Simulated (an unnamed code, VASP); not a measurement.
## One calculation of Li2NbO3, two programs

```xyz
6
Lattice="2.8762 0.0000 0.0000 0.0000 2.8762 0.0000 0.0000 0.0000 9.2487" Properties=species:S:1:pos:R:3 pbc="T T T"
Li    0.0000    0.0000   -1.3374
Li    1.4381    1.4381    5.8542
Nb    1.4381    1.4381    1.4365
O     0.0000    0.0000    6.1166
O     0.0000    0.0000    2.1590
O     1.4381    1.4381    8.8929
```

Change from the starting cell: species swapped into the Zr3TiCu2 type (P4mm, No. 99).

Alike in both runs: functional PBE; k mesh 6 × 6 × 2; occupations gaussian, width 0.1 eV; collinear spin.

The unnamed code relaxed the structure, and its values are those at the end. VASP's run is a single point on that final structure, the one shown.

|  | VASP | unnamed code |
| --- | --- | --- |
| version | VASP 6.6.1 | unnamed code |
| potentials or method | VASP PAW PBE potentials, release 64 (Li_sv, Nb_sv, O), cutoff 520 eV | scalar-relativistic, plane waves, PAW |
| valence electrons in the cell | 37 | 37 |

```csv
,VASP,unnamed code,unnamed code less VASP
gap on the k mesh at the Fermi level (eV),none,none,-
rms of the force components (eV/Å),0.017,0.006,-0.0119
net moment per atom (μB),0.00,0.03,+0.032
size of the moment on the site where the two differ most (μB),0.00,0.17,+0.166
```

Site moments also hang on the region over which each program counts them. A gap of «none» marks a metal or a gap that the smearing closes. The unnamed code's warnings: no starting moments.

The k mesh is coarse, so the values compare programs but aren't converged. Noted on VASP's run: the cutoff is under 1.25 times that of the potentials, so the pressure is a little rough.

How long it took:

- unnamed code: 6.1 min of wall time on 1 thread of an AMD EPYC (Zen 3), started by `dft run input.yaml --threads 1 --pin off --max-ram 2560MiB --backend cpu --events-out ev --progress --plain --runs-dir out`.

Each run was timed once on a shared host, so it is rough. The unnamed code's time covers its whole relaxation, of 19 steps. The unnamed code was a development build.
